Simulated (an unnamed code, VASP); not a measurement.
## MoS2: VASP beside the unnamed code

```xyz
3
Lattice="3.1204 0.0000 0.0000 -1.5602 2.7023 0.0000 0.0000 0.0000 24.4600" Properties=species:S:1:pos:R:3 pbc="T T T"
S     1.5602    0.9008    7.7175
S     1.5602    0.9008   10.8377
Mo    0.0000    1.8015    9.2805
```

Alike in both runs: task single point; functional PBEsol; k mesh 12 × 12 × 1; occupations gaussian, width 0.04 eV; non-collinear spin, spin-orbit coupling.

|  | VASP | unnamed code |
| --- | --- | --- |
| version | VASP 6.6.1 | unnamed code |
| potentials or method | VASP PAW PBE potentials, release 64 (S, Mo_sv), cutoff 400 eV | plane waves, PAW |
| valence electrons in the cell | 26 | 26 |

|  | VASP | unnamed code | unnamed code less VASP |
| --- | --- | --- | --- |
| rms of the force components (eV/Å) | 0.065 | 0.064 | -0.0014 |

VASP's potentials were made for PBE, not for PBEsol, and the unnamed code warns of the same on its side. With one functional, cell and mesh, what is left measures potentials, basis and numerics.

Run times:

- unnamed code: 38 s of wall time on 2 threads of an Intel Xeon Platinum 8259CL (Skylake/Cascade Lake), started by `dft run input.yaml --threads 2 --pin off --max-ram 5120MiB --backend cpu --events-out ev --progress --plain --runs-dir out`.

Each run was timed once on a shared host, so it is rough. A time includes anything else that the run computed. The unnamed code was a development build. These times show the scale of the cost.
